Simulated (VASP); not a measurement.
Input of a VASP 6.6.1 run:

File POSCAR:

```
ZrB
1.0
    0.0000000000      2.2385840000      2.2385840000
    2.2385840000      0.0000000000      2.2385840000
    2.2385840000      2.2385840000      0.0000000000
Zr B
1 1
Direct
    0.5000000000      0.5000000000      0.5000000000
    0.0000000000      0.0000000000      0.0000000000
```

INCAR.step1

```
ALGO     = Normal         # electronic algorithm
EDIFF    = 1E-5           # SCF threshold, eV
ENCUT    = 550            # plane-wave cutoff, eV
GGA      = PE             # functional
GGA_COMPAT= F            
ISMEAR   = -5             # smearing method
LASPH    = T              # aspherical terms in the spheres
LCHARG   = F              # write CHGCAR
LREAL    = F              # projectors in reciprocal space
LWAVE    = T              # write WAVECAR
NBANDS   = 14             # bands
NELM     = 120            # most SCF steps
PREC     = Accurate       # precision mode
SIGMA    = 0.1            # smearing width, eV
```

File INCAR.step2:

```
ALGO     = Normal         # electronic algorithm
EDIFF    = 1E-6           # SCF threshold, eV
ENCUT    = 550            # plane-wave cutoff, eV
GGA_COMPAT= F            
ISIF     = 2              # what is computed and relaxed
ISMEAR   = -5             # smearing method
ISTART   = 1            
LASPH    = T              # aspherical terms in the spheres
LCHARG   = F              # write CHGCAR
LMIXTAU  = T            
LREAL    = F              # projectors in reciprocal space
LWAVE    = F              # write WAVECAR
METAGGA  = R2SCAN         # meta-GGA
NBANDS   = 14             # bands
NELM     = 120            # most SCF steps
PREC     = Accurate       # precision mode
SIGMA    = 0.1            # smearing width, eV
```

File KPOINTS:

```
k-points
0
Gamma
  10 10 10
```

Potentials or basis: VASP PAW PBE potentials, release 64 (Zr_sv, B).

Run with:

```console
$ cat potpaw_PBE.64/Zr_sv/POTCAR potpaw_PBE.64/B/POTCAR > POTCAR
$ cp INCAR.step1 INCAR
$ mpirun -np 1 vasp_std > vasp.out
$ cp INCAR.step2 INCAR
$ mpirun -np 1 vasp_std > vasp.out
```

Predict the pressure.

76.5 GPa.

Predict the band gap on the k mesh.

zero (an odd number of electrons rules out a gap without spin polarisation).

Caveat: the cell stands under pressure; the PAW data sets were made with another functional, which shifts forces and pressure a little; an odd number of electrons without spin polarisation forces a metal; a magnetic or distorted state may lie lower; tetrahedron occupations give inexact forces and stress in metals.

Timing: the r2SCAN single point behind this (2 atoms in its input) took 46 s of wall time on one MPI rank of Intel Xeon 8481C. The host was shared, so the time is rough.
